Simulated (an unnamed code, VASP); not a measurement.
# Fe2F: VASP beside the unnamed code

```
CELL_PARAMETERS angstrom
4.62631 0.00000 0.00000
0.00000 4.62631 0.00000
0.00000 0.00000 3.70121
ATOMIC_POSITIONS crystal
Fe 0.31164 0.31164 0.00000
Fe 0.18836 0.81164 0.50000
Fe 0.68836 0.68836 0.00000
Fe 0.81164 0.18836 0.50000
F 0.00000 0.00000 0.00000
F 0.50000 0.50000 0.50000
```

Alike in both runs: functional PBE; k mesh 4 × 4 × 6; occupations gaussian, width 0.1 eV; collinear spin.

The unnamed code relaxed the structure, and its values are those at the end. VASP's run is a single point on that final structure, the one shown.

|  | VASP | unnamed code |
| --- | --- | --- |
| version | VASP 6.6.1 | unnamed code |
| potentials or method | VASP PAW PBE potentials, release 64 (Fe_sv, F) | scalar-relativistic, plane waves, PAW |
| plane-wave cutoff (eV) | 700 | 420 |
| valence electrons in the cell | 78 | 78 |

|  | VASP | unnamed code | unnamed code less VASP |
| --- | --- | --- | --- |
| gap on the k mesh at the Fermi level (eV) | none | none | - |
| pressure (GPa) | -0.9 | -0.1 | +0.83 |
| rms of the force components (eV/Å) | 0.010 | 0.011 | +0.0002 |
| net moment per atom (μB) | 2.02 | 2.02 | 0.000 |
| size of the moment on the site where the two differ most (μB) | 2.95 | 2.86 | -0.090 |

Site moments also hang on the region over which each program counts them. A gap of «none» marks a metal or a gap that the smearing closes. The functional is the same, so the differences come from potentials, cutoffs and numerics.

Time and hardware:

|  | VASP | unnamed code |
| --- | --- | --- |
| wall time | not given | 221 s |
| run on | 1 core | 1 thread |
| processor | Intel Xeon Platinum 8488C (Sapphire Rapids) | Intel Xeon Platinum 8259CL (Skylake/Cascade Lake) |
| launch command | `mpirun -np 1 vasp_std > vasp.out` | `dft run input.yaml --threads 1 --pin off --max-ram 2560MiB --backend cpu --events-out ev --progress --plain --runs-dir out` |

Each time is that of a single run on a host shared with other jobs, which can slow it. The unnamed code's time covers its whole relaxation, of 12 steps. The unnamed code was a development build.
